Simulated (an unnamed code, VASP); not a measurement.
**Two plane-wave programs on Mg24O23**

```
CELL_PARAMETERS angstrom
5.22957 -3.01929 -4.17804
-5.22957 3.01929 -4.17804
5.22957 9.05787 4.17804
ATOMIC_POSITIONS crystal
Mg 0.78598 0.62032 0.16706
Mg 0.29630 0.13045 0.16708
Mg 0.62499 0.95835 0.33368
Mg 0.12483 0.45832 0.33362
Mg 0.45774 0.29126 0.50053
Mg 0.95878 0.79243 0.50056
Mg 0.29181 0.62449 0.66674
Mg 0.79182 0.12456 0.66683
Mg 0.12425 0.95767 0.83352
Mg 0.62550 0.45879 0.83353
Mg 0.95799 0.29143 0.99989
Mg 0.45819 0.79142 0.99999
Mg 0.87610 0.04013 0.16666
Mg 0.37303 0.54352 0.16692
Mg 0.70874 0.37549 0.33433
Mg 0.20660 0.87525 0.33227
Mg 0.54175 0.70824 0.50044
Mg 0.04153 0.20744 0.49939
Mg 0.37568 0.04118 0.66724
Mg 0.87530 0.54080 0.66661
Mg 0.20813 0.37451 0.83311
Mg 0.70902 0.87476 0.83420
Mg 0.04151 0.71017 0.00195
Mg 0.54106 0.20793 0.99970
O 0.54077 0.37555 0.16703
O 0.87394 0.20900 0.33322
O 0.37480 0.70866 0.33413
O 0.70834 0.54136 0.50033
O 0.20914 0.04137 0.50089
O 0.54214 0.87457 0.66726
O 0.04183 0.37427 0.66646
O 0.37516 0.20803 0.83372
O 0.87544 0.70736 0.83314
O 0.20779 0.54138 0.99948
O 0.70719 0.04232 0.00021
O 0.62565 0.79163 0.16694
O 0.12467 0.29064 0.16674
O 0.45690 0.12455 0.33297
O 0.95786 0.62590 0.33293
O 0.29151 0.45804 0.50009
O 0.79165 0.95827 0.50023
O 0.12526 0.79139 0.66709
O 0.62524 0.29139 0.66706
O 0.95830 0.12463 0.83352
O 0.45849 0.62468 0.83346
O 0.79202 0.45974 0.00119
O 0.29120 0.95868 0.00109
```

Alike in both runs: functional PBE; k mesh 2 × 2 × 2; occupations gaussian, width 0.05 eV; collinear spin.

The unnamed code relaxed the structure, and its values are those at the end. VASP's run is a single point on that final structure, the one shown.

```csv
,VASP,unnamed code
version,VASP 6.6.1,unnamed code
potentials or method,"VASP PAW PBE potentials, release 64 (Mg, O)","scalar-relativistic, plane waves, PAW"
plane-wave cutoff (eV),520,420
valence electrons in the cell,186,378
```

|  | VASP | unnamed code | unnamed code less VASP |
| --- | --- | --- | --- |
| rms of the force components (eV/Å) | 0.010 | 0.009 | -0.0003 |
| net moment per atom (μB) | 0.00 | 0.00 | 0.000 |

VASP's potentials hold 186 valence electrons a cell and the unnamed code's 378, so a difference there can come from the potentials and not from the codes. The unnamed code's warnings: seeded moment not kept.

The k mesh is coarse, so the values compare programs but aren't converged.

Time and hardware:

- unnamed code: 211 s of wall time on 4 threads of an Arm Neoverse N1, started by `dft run input.yaml --threads 4 --pin off --max-ram 10240MiB --backend cpu --events-out ev --progress --plain --runs-dir out`.

Each time is that of a single run on a shared host, so it is rough. The unnamed code's time covers its whole relaxation, of 4 steps. The unnamed code was a development build.
